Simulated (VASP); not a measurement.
Write the native input for VASP 6.6.1 that does the following.

```yaml
Task: single point
Functional: PBE
Potentials_or_basis: VASP PAW PBE potentials, release 64 (Te, Mo_sv)
Cutoff: 500 eV
k_mesh: 3 × 3 × 1
Occupations: gaussian, width 0.1 eV
Spin: no spin polarisation
Dipole_correction: no
Further_INCAR_settings: ALGO = Normal; EDIFF = 1e-06; NBANDS = 35
```

The structure of Te2Mo lies in POSCAR:

```
Te2Mo
1.0
    3.5182000000      0.0000000000      0.0000000000
   -1.7591000000      3.0468505800      0.0000000000
    0.0000000000      0.0000000000     13.9736000000
Te Mo
4 2
Direct
    0.3333333333      0.6666666667      0.6210000000
    0.6666666667      0.3333333333      0.1210000000
    0.3333333333      0.6666666667      0.8790000000
    0.6666666667      0.3333333333      0.3790000000
    0.3333333333      0.6666666667      0.2500000000
    0.6666666667      0.3333333333      0.7500000000
```

These files were run (other wordings do the same):

INCAR

```
  PREC = Accurate
  ENCUT = 500
  EDIFF = 1E-6
  ISMEAR = 0
  SIGMA = 0.1
  LREAL = False
  LASPH = True
  NELM = 120
  ALGO = Normal
  ISIF = 2
  LWAVE = False
  LCHARG = False
  GGA = PE
  NBANDS = 35
  GGA_COMPAT = False
```

KPOINTS

```
regular mesh
0
Gamma
  3 3 1
```

Potentials or basis: VASP PAW PBE potentials, release 64 (Te, Mo_sv).

The run is started by

```bash
$ cat potpaw_PBE.64/Te/POTCAR potpaw_PBE.64/Mo_sv/POTCAR > POTCAR
$ mpirun -np 1 vasp_std > vasp.out
```

Results of the run:

```yaml
Pressure: 2.6 GPa
Largest_force: 0.104 eV/Å
Band_gap_on_the_k_mesh: 1.00 eV
```

Caveat: the k points lie up to 0.69 Å⁻¹ apart; spin-orbit coupling is left out, which moves the levels of the heavy elements; this functional lacks dispersion, which binds layers or chains, so the pressure and a relaxed spacing across them are unreliable.

Run time: 34 s on 1 thread of Intel Xeon 8481C (shared host), peak memory 0.26 GiB.
